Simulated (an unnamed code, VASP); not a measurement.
# One calculation of MgGaC6N6, two programs

```xyz
14
Lattice="0.0000 5.1350 5.1350 5.1350 0.0000 5.1350 5.1350 5.1350 0.0000" Properties=species:S:1:pos:R:3 pbc="T T T"
Mg    0.0000    0.0000    0.0000
Ga    5.1350    5.1350    5.1350
C     1.9800    5.1350    5.1350
C     5.1350    1.9800    5.1350
C     5.1350    5.1350    1.9800
C     8.2900    5.1350    5.1350
C     5.1350    8.2900    5.1350
C     5.1350    5.1350    8.2900
N     3.1500    5.1350    5.1350
N     5.1350    3.1500    5.1350
N     5.1350    5.1350    3.1500
N     7.1200    5.1350    5.1350
N     5.1350    7.1200    5.1350
N     5.1350    5.1350    7.1200
```

Alike in both runs: task relaxation of cell and atoms; functional PBE; k mesh 4 × 4 × 4; occupations gaussian, width 0.1 eV; no spin polarisation.

```csv
,VASP,unnamed code
version,VASP 6.6.1,unnamed code
potentials or method,"VASP PAW PBE potentials, release 64 (Mg, Ga_d, C, N)","scalar-relativistic, plane waves, PAW"
plane-wave cutoff (eV),600,420
valence electrons in the cell,69,77
```

The unnamed code gave:

| Item | Value |
| --- | --- |
| gap on the k mesh at the Fermi level, each at its own relaxed structure (eV) | none |
| relaxed volume (Å³/atom) | 23.38 |
| relaxed length of the cell vector where the two differ most in proportion (Å) | 7.736 |

Problem. What did VASP give for the same quantities?

Solution. gap on the k mesh at the Fermi level, each at its own relaxed structure (eV): none; relaxed volume (Å³/atom): 23.52; relaxed length of the cell vector where the two differ most in proportion (Å): 7.751.

A gap of «none» marks a metal or a gap that the smearing closes. VASP's potentials hold 69 valence electrons a cell and the unnamed code's 77, so a difference there can come from the potentials and not from the codes.

Noted on VASP's run: the standard files for N, O and F lose accuracy on very short bonds; the volume moved by over 15 %.

Time and hardware:

|  | VASP | unnamed code |
| --- | --- | --- |
| wall time | not given | 72 s |
| run on | 1 core | 1 thread |
| processor | Intel Xeon 8259CL | Intel Xeon Platinum 8259CL (Skylake/Cascade Lake) |
| launch command | `mpirun -np 1 vasp_std > vasp.out` | `dft run input.yaml --threads 1 --pin off --max-ram 2560MiB --backend cpu --events-out ev --progress --plain --runs-dir out` |

Each time is that of a single run on a shared host, so it is rough. The unnamed code's time covers its whole relaxation, of 8 steps. The unnamed code was a development build. These times show the scale of the cost.
